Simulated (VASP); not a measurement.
# TiC: relaxation of the atoms with PBEsol

System: TiC, a slab with vacuum.

```
Ti C
1.0
     3.06036    0.00000    0.00000
     0.00000    3.06036    0.00000
     0.00000    0.00000   28.82000
Ti C
6 6
Cartesian
  1.5302 1.5302 9.0000
  0.0000 0.0000 11.1640
  1.5302 1.5302 13.3280
  0.0000 0.0000 15.4920
  1.5302 1.5302 17.6560
  0.0000 0.0000 19.8200
  0.0000 0.0000 9.0000
  1.5302 1.5302 11.1640
  0.0000 0.0000 13.3280
  1.5302 1.5302 15.4920
  0.0000 0.0000 17.6560
  1.5302 1.5302 19.8200
```

```json
{
 "Program": "VASP 6.6.1",
 "Task": "relaxation of the atoms",
 "Functional": "PBEsol",
 "Potentials or basis": "VASP PAW PBE potentials, release 64 (Ti_sv, C)",
 "Cutoff": "520 eV",
 "k mesh": "8 × 8 × 1",
 "Occupations": "gaussian, width 0.1 eV",
 "Spin": "no spin polarisation",
 "Dipole correction": "yes",
 "Atoms held fixed (from 0)": "[0, 1, 2, 6, 7, 8]",
 "Further INCAR settings": "ALGO = Normal; EDIFF = 1e-06; IBRION = 2; EDIFFG = -0.04; NSW = 60"
}
```

* Energy gained by relaxing: 9.3 meV/atom
* Ionic steps: 12
* Band gap on the k mesh: zero (bands 48 and 49 overlap by 0.53 eV)

Step by step:
| step | energy change (eV) | largest force on free atoms (eV/Å) | pressure (GPa) |
| --- | --- | --- | --- |
| 1 | 0.0000 | 1.6711 | -4.79 |
| 2 | -0.0947 | 0.2896 | -4.48 |
| 3 | -0.0952 | 0.2173 | -4.51 |
| 4 | -0.0986 | 0.1206 | -4.47 |
| 5 | -0.1003 | 0.1620 | -4.40 |
| 6 | -0.1033 | 0.1241 | -4.31 |
| 7 | -0.1069 | 0.2442 | -4.09 |
| 8 | -0.1094 | 0.1174 | -4.02 |
| 9 | -0.1105 | 0.0594 | -3.94 |
| 10 | -0.1111 | 0.0427 | -3.90 |
| 11 | -0.1113 | 0.0425 | -3.86 |
| 12 | -0.1114 | 0.0151 | -3.85 |

Final structure:
```yaml
crystal:
  lattice:
    - [3.06036, 0.00000, 0.00000]
    - [0.00000, 3.06036, 0.00000]
    - [0.00000, 0.00000, 28.82000]
  atoms:
    - { symbol: Ti, position: [0.50000, 0.50000, 0.31228] }
    - { symbol: Ti, position: [0.00000, 0.00000, 0.38737] }
    - { symbol: Ti, position: [0.50000, 0.50000, 0.46246] }
    - { symbol: Ti, position: [0.00000, 0.00000, 0.53649] }
    - { symbol: Ti, position: [0.50000, 0.50000, 0.61018] }
    - { symbol: Ti, position: [0.00000, 0.00000, 0.68257] }
    - { symbol: C, position: [0.00000, 0.00000, 0.31228] }
    - { symbol: C, position: [0.50000, 0.50000, 0.38737] }
    - { symbol: C, position: [0.00000, 0.00000, 0.46246] }
    - { symbol: C, position: [0.50000, 0.50000, 0.53700] }
    - { symbol: C, position: [0.00000, 0.00000, 0.61126] }
    - { symbol: C, position: [0.50000, 0.50000, 0.68648] }
```

Levels at points of the mesh, in eV from the Fermi level:
```csv
k point,band 45,band 46,band 47,band 48,band 49,band 50,band 51,band 52
"(0.00, 0.00, 0.00)",-0.08,-0.08,0.07,0.07,0.35,0.47,0.47,0.67
"(0.50, 0.00, 0.00)",-2.27,-2.23,-2.11,-2.10,2.26,2.26,2.30,2.37
"(0.50, 0.50, 0.00)",-0.83,-0.83,-0.46,-0.46,0.14,0.30,1.01,1.01
```

Run time: 24 min on 2 MPI ranks on Intel(R) Xeon(R) Platinum 8488C (Sapphire Rapids), with other jobs on the host, peak memory 0.45 GiB a rank.

Caveat: the PAW data sets were made with another functional, which shifts forces and pressure a little.
